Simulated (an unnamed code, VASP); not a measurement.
# AlNi3 in VASP and in the unnamed code

```xyz
8
Lattice="0.0000 3.5231 3.5231 3.5231 0.0000 3.5231 3.5231 3.5231 0.0000" Properties=species:S:1:pos:R:3 pbc="T T T"
Al    0.0000    0.0000    0.0000
Al    3.5231    3.5231    3.5231
Ni    0.0000    1.7615    1.7615
Ni    1.7615    0.0000    1.7615
Ni    1.7615    1.7615    0.0000
Ni    3.5231    5.2846    5.2846
Ni    5.2846    3.5231    5.2846
Ni    5.2846    5.2846    3.5231
```

Alike in both runs: task single point; functional PBE; k mesh 4 × 4 × 4; occupations gaussian, width 0.1 eV; collinear spin.

```csv
,VASP,unnamed code
version,VASP 6.6.1,unnamed code
potentials or method,"VASP PAW PBE potentials, release 64 (Al, Ni)","scalar-relativistic, plane waves, PAW"
plane-wave cutoff (eV),600,420
valence electrons in the cell,66,114
```

```tsv
	VASP	unnamed code	unnamed code less VASP
gap on the k mesh at the Fermi level (eV)	none	none	-
pressure (GPa)	6.9	6.9	+0.05
net moment per atom (μB)	0.00	0.00	0.000
```

A gap of «none» marks a metal or a gap that the smearing closes. The functional is the same, so the differences come from potentials, cutoffs and numerics. VASP's potentials hold 66 valence electrons a cell and the unnamed code's 114, so a difference there can come from the potentials and not from the codes. The unnamed code's warnings: seeded moment not kept.

The k mesh is coarse, so the values compare programs but aren't converged.

Cost of the runs:

|  | VASP | unnamed code |
| --- | --- | --- |
| wall time | not given | 25 s |
| run on | 1 core | 1 thread |
| processor | virtual AMD Turin | Arm Neoverse N1 |
| launch command | `mpirun -np 1 vasp_std > vasp.out` | `dft run input.yaml --threads 1 --pin off --max-ram 3072MiB --backend cpu --events-out ev --progress --plain --runs-dir out` |

Each run was timed once on a shared host, so it is rough. A time includes anything else that the run computed. The unnamed code was a development build.
